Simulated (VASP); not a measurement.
# CaO (Fm-3m) in VASP: notebook, part 2 of 2

VASP 6.6.1.

**3. Single point, r2SCAN**

Input file POSCAR:

```
CaO
1.0
    0.0000000000      2.2063720441      2.2063720441
    2.2063720441      0.0000000000      2.2063720441
    2.2063720441      2.2063720441      0.0000000000
Ca O
1 1
Direct
    0.0000000000      0.0000000000      0.0000000000
    0.5000000000      0.5000000000      0.5000000000
```

Input file INCAR.step1:

```
  PREC = Accurate
  ENCUT = 660
  ISMEAR = 0
  SIGMA = 0.02
  LREAL = F
  LASPH = T
  NELM = 120
  NBANDS = 15
  GGA = PE
  ALGO = Normal
  EDIFF = 1E-5
  LWAVE = T
  LCHARG = F
  GGA_COMPAT = F
```

Input file INCAR.step2:

```
  PREC = Accurate
  ENCUT = 660
  EDIFF = 1E-6
  ISMEAR = 0
  SIGMA = 0.02
  LREAL = F
  LASPH = T
  NELM = 120
  ALGO = Normal
  ISIF = 2
  LWAVE = F
  LCHARG = F
  METAGGA = R2SCAN
  LMIXTAU = T
  NBANDS = 15
  ISTART = 1
  GGA_COMPAT = F
```

Input file KPOINTS:

```
regular mesh
0
Gamma
  10 10 10
```

Potentials or basis: VASP PAW PBE potentials, release 64 (Ca_sv, O).

The run is started by

```console
$ cat potpaw_PBE.64/Ca_sv/POTCAR potpaw_PBE.64/O/POTCAR > POTCAR
$ cp INCAR.step1 INCAR
$ mpirun -np 1 vasp_std > vasp.out
$ cp INCAR.step2 INCAR
$ mpirun -np 1 vasp_std > vasp.out
```

OUTCAR:

```text
PREC = Accurate
   ENCUT = 660
   EDIFF = 1E-6
   ISMEAR = 0
   LREAL = F
   LASPH = T
   NELM = 120
   ISIF = 2
   METAGGA = R2SCAN
   ISTART = 1

 ion  position               nearest neighbor table
   1  0.000  0.000  0.000-   2 2.21   2 2.21   2 2.21   2 2.21   2 2.21   2 2.21
   2  0.500  0.500  0.500-   1 2.21   1 2.21   1 2.21   1 2.21   1 2.21   1 2.21

  LATTYP: Found a face centered cubic cell.
 ALAT       =     4.4127440882

  Lattice vectors:

[... 617 lines left out ...]

 [... further k-points ...]

------------------------ aborting loop because EDIFF is reached ----------------------------------------

  FORCE on cell =-STRESS in cart. coord.  units (eV):
  Direction    XX          YY          ZZ          XY          YZ          ZX
  --------------------------------------------------------------------------------------
  -------------------------------------------------------------------------------------
  Total        7.0488653      7.0488653      7.0488653     -0.0000000     -0.0000000     -0.0000000
  in kB      525.7309679    525.7309679    525.7309679     -0.0000000     -0.0000000     -0.0000000
  external PRESSURE =     525.7309679 kB  Pullay stress =       0.0000000 kB

 VOLUME and BASIS-vectors are now :
 -----------------------------------------------------------------------------
  energy-cutoff  :      660.00
  volume of cell :       21.48
      direct lattice vectors                 reciprocal lattice vectors
     0.000000000  2.206372044  2.206372044    -0.226616359  0.226616359  0.226616359
     2.206372044  0.000000000  2.206372044     0.226616359 -0.226616359  0.226616359
     2.206372044  2.206372044  0.000000000     0.226616359  0.226616359 -0.226616359

 POSITION                                       TOTAL-FORCE (eV/Angst)
 -----------------------------------------------------------------------------------
      0.00000      0.00000      0.00000         0.000000      0.000000      0.000000
      2.20637      2.20637      2.20637        -0.000000     -0.000000     -0.000000
 -----------------------------------------------------------------------------------
    total drift:                                0.000000      0.000000      0.000000

  FREE ENERGIE OF THE ION-ELECTRON SYSTEM (eV)
  ---------------------------------------------------
  free  energy   TOTEN  =       -18.6256538129 eV

  energy  without entropy=      -18.6256538129  energy(sigma->0) =      -18.62565381
```

OUTCAR.step1:

```text
PREC = Accurate
   ENCUT = 660
   ISMEAR = 0
   LREAL = F
   LASPH = T
[... 653 lines left out ...]
 -----------------------------------------------------------------------------------
      0.00000      0.00000      0.00000         0.000000      0.000000     -0.000000
      2.20637      2.20637      2.20637        -0.000000     -0.000000      0.000000
 -----------------------------------------------------------------------------------
    total drift:                                0.000000      0.000000      0.000000

  FREE ENERGIE OF THE ION-ELECTRON SYSTEM (eV)
  ---------------------------------------------------
  free  energy   TOTEN  =       -11.9116500904 eV

  energy  without entropy=      -11.9116500904  energy(sigma->0) =      -11.91165009
```

OSZICAR.step1:

```text
N       E                     dE             d eps       ncg     rms          rms(c)
DAV:   1     0.143355365823E+03    0.14336E+03   -0.10040E+04  1410   0.137E+03
DAV:   2    -0.821188185023E+01   -0.15157E+03   -0.14055E+03  1676   0.334E+02
DAV:   3    -0.136264310296E+02   -0.54145E+01   -0.53841E+01  1593   0.660E+01
DAV:   4    -0.137770433823E+02   -0.15061E+00   -0.15040E+00  2048   0.922E+00
DAV:   5    -0.137789896706E+02   -0.19463E-02   -0.19463E-02  1572   0.987E-01    0.889E+00
DAV:   6    -0.119605559028E+02    0.18184E+01   -0.45437E+00  1670   0.234E+01    0.304E+00
DAV:   7    -0.119183652804E+02    0.42191E-01   -0.34764E-01  1734   0.682E+00    0.172E+00
DAV:   8    -0.119131814402E+02    0.51838E-02   -0.66033E-02  1944   0.278E+00    0.394E-01
DAV:   9    -0.119112079956E+02    0.19734E-02   -0.47575E-03  1587   0.806E-01    0.107E-01
DAV:  10    -0.119116825300E+02   -0.47453E-03   -0.66764E-04  1606   0.278E-01    0.403E-02
DAV:  11    -0.119116513308E+02    0.31199E-04   -0.73582E-05  1742   0.105E-01    0.105E-02
DAV:  12    -0.119116500904E+02    0.12404E-05   -0.91473E-06  1225   0.405E-02
   1 F= -.11911650E+02 E0= -.11911650E+02  d E =-.123674E-60
```

It took 2 min on 1 thread of Intel Xeon 8481C, shared host; peak memory 0.18 GiB.

Results:

| Quantity | Value |
| --- | --- |
| Free energy | -18.6257 eV |
| Pressure | 52.6 GPa |
| Band gap on the k mesh | 3.93 eV (least direct gap 4.16 eV) |

Levels at points of the mesh, in eV from the valence-band top:
```tsv
k point	band 4	band 5	band 6	band 7	band 8	band 9	band 10	band 11	band 12	band 13
(0.00, 0.00, 0.00)	-17.73	-16.96	0.00	0.00	0.00	7.38	7.38	7.38	7.94	9.48
(0.50, 0.00, 0.00)	-17.82	-14.14	-3.27	-1.85	-1.85	8.96	10.49	10.49	11.44	13.54
(0.50, 0.50, 0.00)	-18.25	-16.89	-0.95	-0.23	-0.23	3.93	10.88	11.11	12.06	12.06
```

Caveat: the cell stands under pressure; the PAW data sets were made with another functional, which shifts forces and pressure a little.

**4. Single point, r2SCAN**

POSCAR is that of step 3.

Input file INCAR.step1:

```
PREC = Accurate ; ENCUT = 660
ISMEAR = 0 ; SIGMA = 0.02
LREAL = F ; LASPH = T
NELM = 120 ; NBANDS = 15
GGA = PE ; ALGO = Normal
EDIFF = 1E-5 ; LWAVE = T
LCHARG = F ; GGA_COMPAT = F
```

Input file INCAR.step2:

```
PREC = Accurate ; ENCUT = 660
EDIFF = 1E-6 ; ISMEAR = 0
SIGMA = 0.02 ; LREAL = F
LASPH = T ; NELM = 120
ALGO = Normal ; ISIF = 2
LWAVE = F ; LCHARG = T
METAGGA = R2SCAN ; LMIXTAU = T
LELF = T ; LVHAR = T
NBANDS = 15 ; ISTART = 1
GGA_COMPAT = F
```

Input file KPOINTS:

```
Automatic mesh
0
Gamma
  14 14 14
```

The run is started by

```console
$ cat potpaw_PBE.64/Ca_sv/POTCAR potpaw_PBE.64/O/POTCAR > POTCAR
$ cp INCAR.step1 INCAR
$ mpirun -np 1 vasp_std > vasp.out
$ cp INCAR.step2 INCAR
$ mpirun -np 1 vasp_std > vasp.out
```

Run time: 6.3 min. Hardware: 1 thread of Intel Xeon 8481C, shared host; peak memory 0.2 GiB.

Results (log left out):

- Free energy: -18.6257 eV
- Pressure: 52.6 GPa
- Band gap on the k mesh: 3.93 eV (least direct gap 4.16 eV)

Levels at points of the mesh, in eV from the valence-band top:
```tsv
k point	band 6	band 7	band 8	band 9	band 10	band 11
(0.00, 0.00, 0.00)	0.00	0.00	0.00	7.38	7.38	7.38
(0.50, 0.00, 0.00)	-3.27	-1.85	-1.85	8.96	10.49	10.49
(0.50, 0.50, 0.00)	-0.95	-0.23	-0.23	3.93	10.88	11.11
```

Caveat: the cell stands under pressure; the PAW data sets were made with another functional, which shifts forces and pressure a little. A k mesh can miss the band edges.

**5. The runs side by side**

```csv
k mesh,gap on the mesh (eV),pressure (GPa)
8 × 8 × 8,3.93,52.6
10 × 10 × 10,3.93,52.6
14 × 14 × 14,3.93,52.6
```

Alike in all rows: task single point; level r2SCAN; potentials or basis VASP PAW PBE potentials, release 64 (Ca_sv, O); no spin polarisation; cell a = 3.120 Å, angles 60.0°, 2 atoms; cutoff (eV) 660; smearing gaussian 0.02 eV.

Caveats: the cell stands under pressure; the PAW data sets were made with another functional, which shifts forces and pressure a little.

Absolute energies hang on the potentials; compare differences alone.
